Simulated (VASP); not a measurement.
PtSe2: relaxation of cell and atoms with r2SCAN

PtSe2, a slab with vacuum:

```
Pt Se
1.0
     3.74816    0.00000    0.00000
    -1.87408    3.24601    0.00000
     0.00000    0.00000   30.06206
Pt Se
1 2
Direct
  0.00000 0.00000 0.29938
  0.33333 0.66667 0.34289
  0.66667 0.33333 0.25588
```

```json
{
 "Program": "VASP 6.6.1",
 "Task": "relaxation of cell and atoms",
 "Functional": "r2SCAN",
 "Potentials or basis": "VASP PAW PBE potentials, release 64 (Pt, Se)",
 "Cutoff": "550 eV",
 "k mesh": "12 × 12 × 1",
 "Occupations": "fermi-dirac, width 0.02 eV",
 "Spin": "no spin polarisation",
 "Dipole correction": "yes",
 "Further INCAR settings": "ALGO = Normal; EDIFF = 1e-07; IBRION = 2; EDIFFG = -0.005; NSW = 80; ISIF = 3"
}
```

```
Relaxed cell                          : a = 3.704 Å, b = 3.704 Å, c = 30.062 Å, α = 90.00°, β = 90.00°, γ = 120.00°
Space group after relaxing (to 0.1 Å) : P-3m1 (No. 164)
Energy gained by relaxing             : 4.4 meV/atom
Ionic steps                           : 5
Band gap on the k mesh                : 1.60 eV (least direct gap 1.88 eV)
```

The path:
| step | energy change (eV) | largest force (eV/Å) | pressure (GPa) | volume (Å³) |
| --- | --- | --- | --- | --- |
| 1 | 0.0000 | 0.1546 | -0.42 | 365.75 |
| 2 | 0.0068 | 0.4483 | 0.64 | 351.43 |
| 3 | -0.0117 | 0.1007 | 0.03 | 359.29 |
| 4 | -0.0125 | 0.0707 | 0.02 | 358.64 |
| 5 | -0.0132 | 0.0011 | 0.00 | 357.09 |

Final structure:
```cif
data_structure
_symmetry_space_group_name_H-M 'P 1'
_symmetry_Int_Tables_number 1
_cell_length_a 3.7035
_cell_length_b 3.7035
_cell_length_c 30.0621
_cell_angle_alpha 90.000
_cell_angle_beta 90.000
_cell_angle_gamma 120.000
_cell_volume 357.09
loop_
_atom_site_label
_atom_site_type_symbol
_atom_site_fract_x
_atom_site_fract_y
_atom_site_fract_z
_atom_site_occupancy
Pt1 Pt 0.00000 0.00000 0.29938 1
Se1 Se 0.33333 0.66667 0.34325 1
Se2 Se 0.66667 0.33333 0.25551 1
```

Levels at points of the mesh, in eV from the valence-band top:
| k point | band 9 | band 10 | band 11 | band 12 | band 13 | band 14 |
| --- | --- | --- | --- | --- | --- | --- |
| (0.00, 0.00, 0.00) | -0.64 | 0.00 | 0.00 | 3.18 | 3.18 | 5.28 |
| (0.50, 0.00, 0.00) | -2.05 | -1.86 | -1.49 | 2.63 | 2.91 | 5.11 |

It took 85 min on 1 thread of Intel(R) Xeon(R) 6975P-C (Granite Rapids), on a shared host, peak memory 0.7 GiB.

Caveat: the relaxation moved the vacuum too, so the length across it says nothing of the material; the PAW data sets were made with another functional, which shifts forces and pressure a little; spin-orbit coupling is left out, which moves the levels of the heavy elements.
